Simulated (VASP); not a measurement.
Here is a VASP 6.6.1 calculation.

The input INCAR:

```
ALGO = Normal ; EDIFF = 1E-6
ENCUT = 400 ; GGA = PE
GGA_COMPAT = F ; ISIF = 2
ISMEAR = -1 ; LASPH = T
LCHARG = T ; LELF = T
LREAL = F ; LVHAR = T
LWAVE = F ; NBANDS = 72
NELM = 120 ; PREC = Accurate
SIGMA = 0.05
```

Contents of KPOINTS:

```
k-points
0
Gamma
  1 1 1
```

Contents of POSCAR:

```
Rb7Cl8
1.0
    0.0000000000      6.7126200000      6.7126200000
    6.7126200000      0.0000000000      6.7126200000
    6.7126200000      6.7126200000      0.0000000000
Rb Cl
7 8
Direct
    0.1932330446     -0.2867434772     -0.1290107290
   -0.0460550426      0.3937136319      0.0188674467
    0.0618387455      0.7760159222      0.2813208553
    0.5953860043     -0.0679913357      0.1013911111
    0.1275582410      0.1980076334      0.4143464102
    0.6611650890      0.4505170857     -0.2302603156
    0.4810789230      0.2751086759      0.5819188335
    0.3825108527      0.2723154297      0.0235452029
    0.0701961380      0.3510849713      0.6742672757
    0.5314169430      0.5256218883      0.0829035459
    0.2882257598      0.7233315755      0.5024938102
    0.7700718944      0.0380328396      0.2701776654
    0.8840512348     -0.0064952284      0.6524278151
    0.8280969279      0.5993039975      0.2898123237
    0.2953392267      1.0381341414      0.9729286031
```

Potentials or basis: VASP PAW PBE potentials, release 64 (Rb_sv, Cl).

Command:

```sh
$ cat potpaw_PBE.64/Rb_sv/POTCAR potpaw_PBE.64/Cl/POTCAR > POTCAR
$ mpirun -np 1 vasp_gam > vasp.out
```

Estimate the band gap on the k mesh.

zero (an odd number of electrons rules out a gap without spin polarisation).

Predict the pressure.

0.9 GPa.

Estimate the largest force.

2.027 eV/Å.

Forces in eV/Å, atoms in the order of the input:
```
Rb   0.192 -0.177  0.003
Rb   0.041  0.046 -0.369
Rb  -0.794  1.788  0.092
Rb  -0.815  0.801 -0.439
Rb  -0.010  0.043  0.142
Rb  -0.766 -0.083  0.466
Rb  -0.213 -0.119  0.040
Cl   1.066 -1.162  0.608
Cl  -0.176 -0.331  0.086
Cl   0.556 -0.017 -0.062
Cl  -0.053  0.300  0.199
Cl   1.262 -1.585 -0.048
Cl   0.462  0.113 -0.378
Cl  -0.490  0.467  0.003
Cl  -0.262 -0.085 -0.342
```

Caveat: the k points lie up to 0.81 Å⁻¹ apart, too coarse for converged energies and pressures of a metal; the atoms stand as in a frame of molecular dynamics; an odd number of electrons without spin polarisation forces a metal; a magnetic or distorted state may lie lower.

Timing: the PBE single point behind this (15 atoms in its input) took 2.1 min of wall time on one MPI rank of Intel Xeon 8481C. The host was shared, so the time is rough.
